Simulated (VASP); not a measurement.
Here is a VASP 6.6.1 calculation.

The input POSCAR:

```
CuSi24O48
1.0
   10.0416380600      0.0000000000      0.0000000000
   -5.0208190300      8.6963136500      0.0000000000
    0.0000000000      0.0000000000     11.0185484200
Si O Cu
24 48 1
Direct
   -0.0071899800      0.2351662500      0.1640133000
    0.2556283500      0.2594395700      0.0032909700
    0.2506627600     -0.0037027000      0.3340756500
    0.0077281500      0.2425787500      0.6697614600
    0.2738890600      0.2724464200      0.5020796400
    0.2376575800      0.0067559000      0.8291201500
    0.0016540900      0.7441630800      0.1699183500
    0.2600817700      0.7675767600     -0.0022368200
    0.2352911900      0.4966123300      0.3294502900
   -0.0011522800      0.7426797400      0.6638173400
    0.2608089300      0.7538115200      0.5012359400
    0.2346000900      0.5004664900      0.8402281500
    0.5010983300      0.2341004500      0.1616850900
    0.7658999600      0.2661610200     -0.0064738700
    0.7266265400     -0.0014334900      0.3316380600
    0.5063155300      0.2489094700      0.6692055100
    0.7653516200      0.2615604500      0.5043585900
    0.7448146200      0.0040360500      0.8303940500
    0.4941413400      0.7426676600      0.1644274700
    0.7629079100      0.7693781900      0.0045158200
    0.7396631700      0.4930756900      0.3324284100
    0.4992749400      0.7332824600      0.6720250700
    0.7498221600      0.7456898000      0.4996593900
    0.7404584300      0.5077171200      0.8359303200
    0.0745886200      0.3688564800      0.2669352600
    0.3050222200      0.4242274600      0.4263445400
    0.1186595500      0.1968461600      0.1047182900
    0.2284748100      0.1260528700      0.4082022900
    0.4146316400      0.2894758900      0.0665936600
    0.3766359800      0.0736818700      0.2264754100
    0.0759671200      0.3742935800      0.7749358600
    0.2847994900      0.4211839700      0.9461761200
    0.1532687400      0.2292271300      0.6164562800
    0.2049246400      0.1320318600      0.8956957600
    0.4367470700      0.3100105800      0.5634668100
    0.3733014800      0.0884169100      0.7280442200
    0.0841872000      0.8755903700      0.2751896200
    0.3048183900      0.9135610700      0.4323661200
    0.1294141800      0.7160259300      0.1028843900
    0.1999660500      0.6169175800      0.4011644200
    0.4209007800      0.7995306300      0.0584106200
    0.3631408500      0.5813864600      0.2232581100
    0.0796288200      0.8812581000      0.7623384700
    0.2898659200      0.9243189100      0.9308862500
    0.1259032900      0.7096921200      0.6012322600
    0.2021295300      0.6302772500      0.8981334000
    0.4161257600      0.7808457500      0.5681344400
    0.3741232800      0.5785202200      0.7417503400
    0.5843021300      0.3648198500      0.2655666300
    0.8007006600      0.4169376800      0.4322476800
    0.6262535200      0.2045535200      0.0918857100
    0.6957905100      0.1191381200      0.4077257100
    0.9244643700      0.2987583200      0.0590376200
    0.8474186000      0.0762830500      0.2174505100
    0.5795969200      0.3788487200      0.7753558300
    0.7984267900      0.4284529300      0.9356179000
    0.6373322700      0.2186446800      0.6103683000
    0.7158710500      0.1367187700      0.8875746600
    0.9260677200      0.2949354200      0.5670643000
    0.8816634500      0.0783406100      0.7288636700
    0.5638038300      0.8732716500      0.2702610300
    0.7723579700      0.8975347700      0.4251389000
    0.6271644200      0.7152699100      0.1055277400
    0.6956014300      0.6086133100      0.4015730000
    0.9209229100      0.8020279400      0.0713906500
    0.8744852700      0.5840770800      0.2324028600
    0.5857023600      0.8750626500      0.7672041000
    0.7955887700      0.9273912000      0.9379836000
    0.6238520100      0.6975452400      0.6071680200
    0.7108002300      0.6347970000      0.9027237400
    0.9162746700      0.7916582800      0.5586420900
    0.8710816100      0.5867239800      0.7307688800
    0.0001800500      0.0867358800      0.4171696200
```

Contents of INCAR.step1:

```
SYSTEM = CuSi24O48
ALGO     = Normal         ! electronic algorithm
EDIFF    = 1E-5           ! SCF threshold, eV
ENCUT    = 580            ! plane-wave cutoff, eV
GGA      = PE             ! functional
GGA_COMPAT= .False.      
ISMEAR   = -1             ! smearing method
ISPIN    = 2              ! spin polarisation
LASPH    = .True.         ! aspherical terms in the spheres
LCHARG   = .False.        ! write CHGCAR
LMAXMIX  = 4              ! l up to which the mixer works
LREAL    = Auto         
LWAVE    = .True.         ! write WAVECAR
MAGMOM   = 0 0 0 0 0 0 0 0 0 0 0 0 0 0 0 0 0 0 0 0 0 0 0 0 0.02 0.02 0 0.05 0 0 0 0 0.04 0 0 0 0 0 0 0 0 0 0 0 0 0 0 0 0 0 0 0.02 0 0.04 0 0 0 0 0.02 0 0 0.05 0 0 0 0 0 0 0 0 0 0 0.08 ! initial moments
NBANDS   = 244            ! bands
NCORE    = 4            
NELM     = 200            ! most SCF steps
NUPDOWN  = 1.0            ! fixed moment
PREC     = Accurate       ! precision mode
SIGMA    = 0.01           ! smearing width, eV
```

The input INCAR.step2:

```
SYSTEM = CuSi24O48
ALGO     = Normal         ! electronic algorithm
EDIFF    = 1E-6           ! SCF threshold, eV
ENCUT    = 580            ! plane-wave cutoff, eV
GGA_COMPAT= .False.      
ISIF     = 2              ! what is computed and relaxed
ISMEAR   = -1             ! smearing method
ISPIN    = 2              ! spin polarisation
ISTART   = 1            
LASPH    = .True.         ! aspherical terms in the spheres
LCHARG   = .True.         ! write CHGCAR
LELF     = .True.         ! ELF
LMAXMIX  = 4              ! l up to which the mixer works
LMIXTAU  = .True.       
LORBIT   = 11             ! projections on sites
LREAL    = Auto         
LVHAR    = .True.       
LWAVE    = .False.        ! write WAVECAR
MAGMOM   = 0 0 0 0 0 0 0 0 0 0 0 0 0 0 0 0 0 0 0 0 0 0 0 0 0.02 0.02 0 0.05 0 0 0 0 0.04 0 0 0 0 0 0 0 0 0 0 0 0 0 0 0 0 0 0 0.02 0 0.04 0 0 0 0 0.02 0 0 0.05 0 0 0 0 0 0 0 0 0 0 0.08 ! initial moments
METAGGA  = R2SCAN         ! meta-GGA
NBANDS   = 244            ! bands
NCORE    = 4            
NELM     = 200            ! most SCF steps
NUPDOWN  = 1.0            ! fixed moment
PREC     = Accurate       ! precision mode
SIGMA    = 0.01           ! smearing width, eV
```

File KPOINTS:

```
k-points
0
Gamma
  1 1 1
  0 0 0
```

Potentials or basis: VASP PAW PBE potentials, release 64 (Si, O, Cu).

Run with:

```bash
$ cat potpaw_PBE.64/Si/POTCAR potpaw_PBE.64/O/POTCAR potpaw_PBE.64/Cu/POTCAR > POTCAR
$ cp INCAR.step1 INCAR
$ mpirun -np 4 vasp_gam > vasp.out
$ cp INCAR.step2 INCAR
$ mpirun -np 4 vasp_gam > vasp.out
```

Question: What does it give for the largest force?

Answer: 0.306 eV/Å.

Question: Predict the pressure.

Answer: -4.6 GPa.

Forces on the atoms (eV/Å):
```
Si  -0.041 -0.011  0.015
Si   0.012  0.026  0.003
Si  -0.027  0.069  0.078
Si   0.024  0.035 -0.008
Si   0.008  0.017 -0.058
Si  -0.040  0.006 -0.006
Si   0.014 -0.037  0.011
Si   0.019  0.023  0.001
Si  -0.041 -0.031 -0.006
Si   0.024 -0.030 -0.015
Si   0.027  0.034 -0.021
Si  -0.040 -0.009 -0.003
Si   0.011 -0.035  0.027
Si   0.027  0.029  0.002
Si  -0.017 -0.004  0.054
Si   0.030 -0.009 -0.022
Si   0.042  0.014 -0.005
Si  -0.029  0.005 -0.003
Si  -0.006 -0.017  0.028
Si   0.011  0.041  0.010
Si  -0.040 -0.004  0.023
Si   0.029 -0.020 -0.027
Si  -0.046  0.067 -0.082
Si  -0.032 -0.008 -0.001
O    0.247 -0.027 -0.160
O   -0.190 -0.161 -0.066
O   -0.086  0.260 -0.122
O    0.195 -0.045  0.043
O   -0.072 -0.239  0.086
O   -0.157  0.194  0.127
O    0.282 -0.032 -0.093
O   -0.143 -0.199 -0.141
O   -0.141  0.130 -0.143
O    0.244  0.032  0.121
O   -0.071 -0.254  0.148
O   -0.156  0.190  0.128
O    0.242 -0.032 -0.119
O   -0.202 -0.205 -0.102
O   -0.091  0.230 -0.106
O    0.260  0.076  0.091
O   -0.113 -0.243  0.120
O   -0.125  0.198  0.122
O    0.244 -0.056 -0.086
O   -0.163 -0.179 -0.098
O   -0.084  0.220 -0.104
O    0.255  0.055  0.125
O   -0.084 -0.214  0.122
O   -0.175  0.185  0.080
O    0.226 -0.035 -0.123
O   -0.198 -0.185 -0.089
O   -0.074  0.246 -0.079
O    0.226  0.084  0.064
O   -0.110 -0.263  0.092
O   -0.043  0.184  0.146
O    0.265 -0.022 -0.122
O   -0.176 -0.196 -0.127
O   -0.109  0.208 -0.123
O    0.242  0.025  0.139
O   -0.091 -0.233  0.158
O   -0.178  0.205  0.121
O    0.250 -0.062 -0.151
O   -0.062 -0.184 -0.039
O   -0.087  0.229 -0.128
O    0.280  0.069  0.099
O   -0.074 -0.241  0.087
O   -0.148  0.184  0.106
O    0.246 -0.056 -0.086
O   -0.149 -0.198 -0.122
O   -0.090  0.227 -0.121
O    0.235  0.051  0.099
O   -0.087 -0.230  0.119
O   -0.154  0.193  0.108
Cu   0.026 -0.037  0.005
```

Caveat: the k points lie up to 0.72 Å⁻¹ apart; the PAW data sets were made with another functional, which shifts forces and pressure a little; the total moment is fixed, so each spin has its own Fermi level and the state may be an excited one.

Time and hardware: the r2SCAN single point behind this (73 atoms in its input) took 15 min on 4 MPI ranks of Intel Xeon Platinum 8375C (Ice Lake). The host was shared with other jobs.
